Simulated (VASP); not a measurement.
Here is a VASP 6.6.1 calculation.

The input INCAR:

```
ALGO = Normal
EDIFF = 1E-6
ENCUT = 500
GGA = PE
GGA_COMPAT = F
ISIF = 2
ISMEAR = -1
LASPH = T
LCHARG = F
LREAL = F
LWAVE = F
NBANDS = 21
NELM = 120
PREC = Accurate
SIGMA = 0.02
```

File KPOINTS:

```
k-points
0
Gamma
  8 8 8
```

Contents of POSCAR:

```
Ge
1.0
    0.0042553103      2.8368735121      2.8368735121
    2.8368735121      0.0042553103      2.8368735121
    2.8411288224      2.8411288224      0.0000000000
Ge
2
Direct
    0.0001855777      0.0001855777     -0.0001855777
    0.2498144223      0.2498144223      0.2501855777
```

Potentials or basis: VASP PAW PBE potentials, release 64 (Ge_d).

The run is started by

```console
$ cat potpaw_PBE.64/Ge_d/POTCAR > POTCAR
$ mpirun -np 1 vasp_std > vasp.out
```

(1) Predict the largest force.

(2) What does it give for the band gap on the k mesh?

Answers

(1) 0.006 eV/Å.

(2) 0.01 eV.

Caveat: the cell differs from its parent crystal (shear xy strain +0.3%).

The PBE single point behind this (2 atoms in its input) took 61 s of wall time on one MPI rank of Intel Xeon 8481C. The host was shared, so the time is rough.
